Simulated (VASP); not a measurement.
# Fe5Co3 (Im-3m) in VASP: single point with PBEsol

Aim: the single point of Fe5Co3 with PBEsol.

Program: VASP 6.6.1. These are calculated values, not measurements. Logs are shortened: lines on timing, memory, paths and dates and some standing lists are left out, and cuts for length are marked.

## 1. The cell of the first run

It takes space group Im-3m (No. 229, cubic). Conventional cell: a = 5.375 Å, b = 5.375 Å, c = 5.375 Å, α = 90.00°, β = 90.00°, γ = 90.00°. Fe (site symmetry m-3m) has 8 Fe at 2.33 Å and 6 Co at 2.69 Å within 3.1 Å. Fe (site symmetry -3m) has 8 Fe at 2.33 to 2.69 Å and 6 Co at 2.33 Å within 3.1 Å. Co (site symmetry 4/mmm) has 10 Fe at 2.33 to 2.69 Å and 4 Co at 2.69 Å within 3.1 Å.

## 2. Single point, PBEsol, collinear spin, ferromagnetic start (9.71 Å³/atom)

INCAR reads:

```
SYSTEM = Fe5Co3
PREC     = Accurate       ! precision mode
ENCUT    = 520            ! plane-wave cutoff, eV
EDIFF    = 1E-6           ! SCF threshold, eV
ISMEAR   = 0              ! smearing method
SIGMA    = 0.1            ! smearing width, eV
LREAL    = .False.        ! projectors in reciprocal space
LASPH    = .True.         ! aspherical terms in the spheres
NELM     = 150            ! most SCF steps
ALGO     = Normal         ! electronic algorithm
ISIF     = 2              ! what is computed and relaxed
LWAVE    = .False.        ! write WAVECAR
LCHARG   = .True.         ! write CHGCAR
ISPIN    = 2              ! spin polarisation
MAGMOM   = 2.64 2.95 2.95 2.95 2.95 1.99 1.99 1.99 ! initial moments
LORBIT   = 11             ! projections on sites
LMAXMIX  = 4              ! l up to which the mixer works
GGA      = PS             ! functional
LELF     = .True.         ! ELF
LVHAR    = .True.       
NBANDS   = 48             ! bands
```

KPOINTS reads:

```
Automatic mesh
0
Gamma
  10 10 10
  0 0 0
```

POSCAR reads:

```
Fe5Co3
1.0
   -2.6875414500      2.6875414500      2.6875414500
    2.6875414500     -2.6875414500      2.6875414500
    2.6875414500      2.6875414500     -2.6875414500
Fe Co
5 3
Direct
    0.0000000000      0.0000000000      0.0000000000
    0.0000000000      0.0000000000      0.5000000000
    0.0000000000      0.5000000000      0.0000000000
    0.5000000000      0.0000000000      0.0000000000
    0.5000000000      0.5000000000      0.5000000000
    0.0000000000      0.5000000000      0.5000000000
    0.5000000000      0.5000000000      0.0000000000
    0.5000000000      0.0000000000      0.5000000000
```

Potentials or basis: VASP PAW PBE potentials, release 64 (Fe, Co).

Run with:

```console
$ cat potpaw_PBE.64/Fe/POTCAR potpaw_PBE.64/Co/POTCAR > POTCAR
$ mpirun -np 1 vasp_std > vasp.out
```

OUTCAR:

```text
SYSTEM = Fe5Co3
   PREC = Accurate
   ENCUT = 520
   EDIFF = 1E-6
   ISMEAR = 0
   LREAL = .False.
   LASPH = .True.
   NELM = 150
   ISIF = 2
   ISPIN = 2
   LORBIT = 11
   GGA = PS

 ion  position               nearest neighbor table
   1  0.000  0.000  0.000-   2 2.33   3 2.33   4 2.33   5 2.33   2 2.33   3 2.33   4 2.33   5 2.33
                             7 2.69   6 2.69   8 2.69   8 2.69   7 2.69   6 2.69
   2  0.000  0.000  0.500-   1 2.33   6 2.33   7 2.33   8 2.33   1 2.33   6 2.33   8 2.33   7 2.33
                             4 2.69   3 2.69   5 2.69   4 2.69   5 2.69   3 2.69
   3  0.000  0.500  0.000-   1 2.33   6 2.33   7 2.33   8 2.33   6 2.33   1 2.33   7 2.33   8 2.33
                             4 2.69   2 2.69   5 2.69   5 2.69   4 2.69   2 2.69
   4  0.500  0.000  0.000-   1 2.33   6 2.33   7 2.33   8 2.33   8 2.33   7 2.33   1 2.33   6 2.33
                             3 2.69   5 2.69   5 2.69   2 2.69   3 2.69   2 2.69
   5  0.500  0.500  0.500-   1 2.33   6 2.33   7 2.33   8 2.33   7 2.33   8 2.33   6 2.33   1 2.33
                             3 2.69   4 2.69   4 2.69   3 2.69   2 2.69   2 2.69
   6  0.000  0.500  0.500-   2 2.33   3 2.33   4 2.33   5 2.33   3 2.33   2 2.33   5 2.33   4 2.33
                             7 2.69   1 2.69   8 2.69   7 2.69   8 2.69   1 2.69
   7  0.500  0.500  0.000-   2 2.33   3 2.33   4 2.33   5 2.33   5 2.33   4 2.33   3 2.33   2 2.33
                             6 2.69   8 2.69   8 2.69   6 2.69   1 2.69   1 2.69
   8  0.500  0.000  0.500-   2 2.33   3 2.33   4 2.33   5 2.33   4 2.33   5 2.33   2 2.33   3 2.33
                             6 2.69   7 2.69   7 2.69   1 2.69   6 2.69   1 2.69

  LATTYP: Found a body centered cubic cell.
 ALAT       =     5.3750829000

  Lattice vectors:

 A1 = (  -2.6875414500,   2.6875414500,   2.6875414500)
 A2 = (   2.6875414500,  -2.6875414500,   2.6875414500)
 A3 = (   2.6875414500,   2.6875414500,  -2.6875414500)

Analysis of symmetry for initial positions (statically):
=====================================================================
 Subroutine PRICEL returns:
 Original cell was already a primitive cell.

 Routine SETGRP: Setting up the symmetry group for a
 body centered cubic supercell.

 Subroutine GETGRP returns: Found 48 space group operations
 (whereof 48 operations were pure point group operations)
 out of a pool of 48 trial point group operations.

The static configuration has the point symmetry O_h .

Analysis of symmetry for dynamics (positions and initial velocities):
=====================================================================
 Subroutine PRICEL returns:
 Original cell was already a primitive cell.

 Routine SETGRP: Setting up the symmetry group for a
 body centered cubic supercell.

 Subroutine GETGRP returns: Found 48 space group operations
 (whereof 48 operations were pure point group operations)
 out of a pool of 48 trial point group operations.

The dynamic configuration has the point symmetry O_h .

Analysis of structural, dynamic, and magnetic symmetry:
=====================================================================
 Subroutine PRICEL returns:
 Original cell was already a primitive cell.

 Routine SETGRP: Setting up the symmetry group for a
 body centered cubic supercell.

 Subroutine GETGRP returns: Found 48 space group operations
 (whereof 48 operations were pure point group operations)
 out of a pool of 48 trial point group operations.

The overall configuration has the point symmetry O_h .

 Subroutine INISYM returns: Found 48 space group operations
 (whereof 48 operations are pure point group operations),
 and found     1 'primitive' translations

----------------------------------------------------------------------------------------

                                     Primitive cell

  volume of cell :      77.6471

  direct lattice vectors                    reciprocal lattice vectors
    -2.687541450  2.687541450  2.687541450     0.000000000  0.186043642  0.186043642
     2.687541450 -2.687541450  2.687541450     0.186043642  0.000000000  0.186043642
     2.687541450  2.687541450 -2.687541450     0.186043642  0.186043642  0.000000000

  length of vectors
     4.654958339  4.654958339  4.654958339     0.263105442  0.263105442  0.263105442

  position of ions in fractional coordinates (direct lattice)
     0.000000000  0.000000000  0.000000000
     0.000000000  0.000000000  0.500000000
     0.000000000  0.500000000  0.000000000
     0.500000000  0.000000000  0.000000000
     0.500000000  0.500000000  0.500000000
     0.000000000  0.500000000  0.500000000
     0.500000000  0.500000000  0.000000000
     0.500000000  0.000000000  0.500000000

[... 76 lines left out ...]
   ISPIN  =      2    spin polarized calculation?
   LNONCOLLINEAR =      F non collinear calculations
   LSORBIT =      F    spin-orbit coupling
   LASPH  =      T    aspherical Exc in radial PAW
   ENCUT  =  520.0 eV  38.22 Ry    6.18 a.u.   8.66  8.66  8.66*2*pi/ulx,y,z
   NELM   =    150;   NELMIN=  2; NELMDL= -5     # of ELM steps
   EDIFF  = 0.1E-05   stopping-criterion for ELM
   LREAL  =      F    real-space projection
   EDIFFG = 0.1E-04   stopping-criterion for IOM
   NSW    =      0    number of steps for IOM
   IBRION =     -1    ionic relax: 0-MD 1-quasi-New 2-CG
   NFREE  =      0    steps in history (QN), initial steepest desc. (CG)
   ISIF   =      2    stress and relaxation
   ISYM   =      2    0-nonsym 1-usesym 2-fastsym
   POTIM  = 0.5000    time-step for ionic-motion
   TEBEG  =    0.0;   TEEND  =   0.0 temperature during run
   PSTRESS=    0.0 pullay stress
   NELECT =      67.0000    total number of electrons
   NUPDOWN=      -1.0000    fix difference up-down
   EMIN   =  10.00;   EMAX   =-10.00  energy-range for DOS
   EFERMI =   0.00;   METHOD = LEGACY
   ISMEAR =     0;   SIGMA  =   0.10  broadening in eV -4-tet -1-fermi 0-gaus
   EFERMI_NEDOS =   21; number of points for ismear=-14 and -15
   IALGO  =     38    algorithm
   IMIX   =      4    mixing-type and parameters
     AMIX     =   0.40;   BMIX     =  1.00
     AMIX_MAG =   1.60;   BMIX_MAG =  1.00
  volume/ion in A,a.u.               =       9.71        65.50
  Fermi-wavevector in a.u.,A,eV,Ry     =   1.558564  2.945259 33.050201  2.429121
  Thomas-Fermi vector in A             =   2.662050
   LORBIT       =     11    0 simple, 1 ext, 2 COOP (PROOUT), +10 PAW based schemes
   GGA     = PS    functional components
   LHFCALC =     F    Hartree Fock is set to
   AEXX    =    0.0000 exact exchange contribution
   IVDW    =     0    specifies the selected vdW correction
   LEPSILON=     F    determine dielectric tensor
   LRPA    =     F    only Hartree local field effects (RPA)
 spin polarized calculation
 Gauss-broadening in eV      SIGMA  =   0.10
  energy-cutoff  :      520.00
  volume of cell :       77.65
 maximum number of plane-waves:      2110
   NGX = 17   NGY = 17   NGZ = 17

 number of electron      67.0000017 magnetization      17.0595479

 Free energy of the ion-electron system (eV)
  ---------------------------------------------------
  ext. energy  EPLUGINS =         0.00000000
  ---------------------------------------------------
  free energy    TOTEN  =       -67.02115185 eV

  energy without entropy =      -66.98646648  energy(sigma->0) =      -67.00380916

 E-fermi :   9.4159     XC(G=0): -14.2070

 val. band max:        9.4086893487   @ k =   0.5000   0.5000   0.2000
 cond. band min:       9.4162262866   @ k =  -0.1000   0.1000   0.1000
 fundamental gap:      0.0075369378
 Fermi energy:         9.4158851909

 spin component 1

 k-point     1 :       0.0000    0.0000    0.0000
  band No.  band energies     occupation
      1      -0.5378      1.00000
      2       3.0285      1.00000
      3       3.0285      1.00000
      4       3.1323      1.00000
      5       3.2001      1.00000
      6       3.2001      1.00000
[... 1141 lines left out ...]
     44      10.5192      0.00000
     45      11.6556      0.00000

 [... further k-points ...]

 spin component 2

 k-point     1 :       0.0000    0.0000    0.0000
  band No.  band energies     occupation
      1      -0.2416      1.00000
      2       4.3626      1.00000
      3       4.3626      1.00000
      4       4.4408      1.00000
      5       4.4408      1.00000
      6       4.4408      1.00000
[... 1141 lines left out ...]
     44      12.4243      0.00000
     45      13.1048      0.00000

 [... further k-points ...]

 [bands above 45 left out]

------------------------ aborting loop because EDIFF is reached ----------------------------------------

  FORCE on cell =-STRESS in cart. coord.  units (eV):
  Direction    XX          YY          ZZ          XY          YZ          ZX
  --------------------------------------------------------------------------------------
  -------------------------------------------------------------------------------------
  Total       17.3231659     17.3231659     17.3231659      0.0000000     -0.0000000      0.0000000
  in kB      357.4475638    357.4475638    357.4475638      0.0000000     -0.0000000      0.0000000
  external PRESSURE =     357.4475638 kB  Pullay stress =       0.0000000 kB

 VOLUME and BASIS-vectors are now :
 -----------------------------------------------------------------------------
  energy-cutoff  :      520.00
  volume of cell :       77.65
      direct lattice vectors                 reciprocal lattice vectors
    -2.687541450  2.687541450  2.687541450     0.000000000  0.186043642  0.186043642
     2.687541450 -2.687541450  2.687541450     0.186043642  0.000000000  0.186043642
     2.687541450  2.687541450 -2.687541450     0.186043642  0.186043642  0.000000000

 POSITION                                       TOTAL-FORCE (eV/Angst)
 -----------------------------------------------------------------------------------
      0.00000      0.00000      0.00000        -0.000000     -0.000000     -0.000000
      1.34377      1.34377     -1.34377        -0.000000     -0.000000      0.000000
      1.34377     -1.34377      1.34377        -0.000000     -0.000000     -0.000000
     -1.34377      1.34377      1.34377         0.000000     -0.000000      0.000000
      1.34377      1.34377      1.34377        -0.000000     -0.000000     -0.000000
      2.68754      0.00000      0.00000        -0.000000     -0.000000     -0.000000
      0.00000      0.00000      2.68754         0.000000      0.000000     -0.000000
      0.00000      2.68754      0.00000         0.000000      0.000000      0.000000
 -----------------------------------------------------------------------------------
    total drift:                                0.000000      0.000000     -0.000000

  FREE ENERGIE OF THE ION-ELECTRON SYSTEM (eV)
  ---------------------------------------------------
  free  energy   TOTEN  =       -67.0211518516 eV

  energy  without entropy=      -66.9864664781  energy(sigma->0) =      -67.00380916

 total charge

# of ion       s       p       d       tot
------------------------------------------
    1        0.561   0.674   6.430   7.666
    2        0.553   0.692   6.343   7.588
    3        0.553   0.692   6.343   7.588
    4        0.553   0.692   6.343   7.588
    5        0.553   0.692   6.343   7.588
    6        0.560   0.677   7.356   8.592
    7        0.560   0.677   7.356   8.592
    8        0.560   0.677   7.356   8.592
--------------------------------------------------
tot          4.453   5.474  53.867  63.794

 magnetization (x)

# of ion       s       p       d       tot
------------------------------------------
    1       -0.002  -0.040   2.148   2.106
    2       -0.007  -0.043   2.489   2.438
    3       -0.007  -0.043   2.489   2.438
    4       -0.007  -0.043   2.489   2.438
    5       -0.007  -0.043   2.489   2.438
    6       -0.012  -0.049   1.721   1.660
    7       -0.012  -0.049   1.721   1.660
    8       -0.012  -0.049   1.721   1.660
--------------------------------------------------
tot         -0.068  -0.362  17.268  16.839
```

Run time: 11 min. Hardware: 1 thread of Intel Xeon (Emerald Rapids), shared host; peak memory 0.41 GiB.

What came out:

```yaml
Free_energy: -67.0212 eV
Pressure: 35.7 GPa
Net_moment: 17.06 μB per cell
Site_moments: Fe +2.11, +2.44 (each value once); Co +1.66 μB
Valence_electrons_inside_the_program's_atomic_spheres: Fe 7.67, 7.59 (each value once); Co 8.59
```

Caveat: the cell stands under pressure; the PAW data sets were made with another functional, which shifts forces and pressure a little.
